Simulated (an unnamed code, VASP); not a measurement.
# Ni2Pt in VASP and in the unnamed code

```xyz
6
Lattice="2.6703 0.0000 0.0000 -1.3351 2.3125 0.0000 0.0000 0.0000 12.5225" Properties=species:S:1:pos:R:3 pbc="T T T"
Ni    0.0000    1.5417    0.9543
Ni    0.0000    1.5417    5.3070
Ni    1.3351    0.7708   11.5682
Ni    1.3351    0.7708    7.2155
Pt    0.0000    1.5417    9.3919
Pt    1.3351    0.7708    3.1306
```

Alike in both runs: functional PBE; k mesh 18 × 18 × 4; occupations gaussian, width 0.1 eV; collinear spin.

The unnamed code relaxed the structure, and its values are those at the end. VASP's run is a single point on that final structure, the one shown.

|  | VASP | unnamed code |
| --- | --- | --- |
| version | VASP 6.6.1 | unnamed code |
| potentials or method | VASP PAW PBE potentials, release 64 (Ni, Pt) | scalar-relativistic, plane waves, PAW |
| plane-wave cutoff (eV) | 520 | 420 |
| valence electrons in the cell | 60 | 108 |

VASP gave:

* gap on the k mesh at the Fermi level (eV): none
* pressure (GPa): -0.2
* rms of the force components (eV/Å): 0.007
* net moment per atom (μB): 0.57
* size of the moment on the site where the two differ most (μB): 0.76

**Question.** What did the unnamed code give for the same quantities?

**Answer.** gap on the k mesh at the Fermi level (eV): none; pressure (GPa): 0.0; rms of the force components (eV/Å): 0.000; net moment per atom (μB): 0.58; size of the moment on the site where the two differ most (μB): 0.80.

Site moments also hang on the region over which each program counts them. A gap of «none» marks a metal or a gap that the smearing closes. With one functional, cell and mesh, what is left measures potentials, basis and numerics. VASP's potentials hold 60 valence electrons a cell and the unnamed code's 108, so a difference there can come from the potentials and not from the codes.

Spin-orbit coupling is off throughout.

Run times:

- unnamed code: 159 s of wall time on 1 thread of an AMD EPYC 9R45 (Zen 5), started by `dft run input.yaml --threads 1 --pin off --max-ram 2560MiB --backend cpu --events-out ev --progress --plain --runs-dir out`.

Each run was timed once on a shared host, so it is rough. The unnamed code's time covers its whole relaxation, of 6 steps. The unnamed code was a development build.
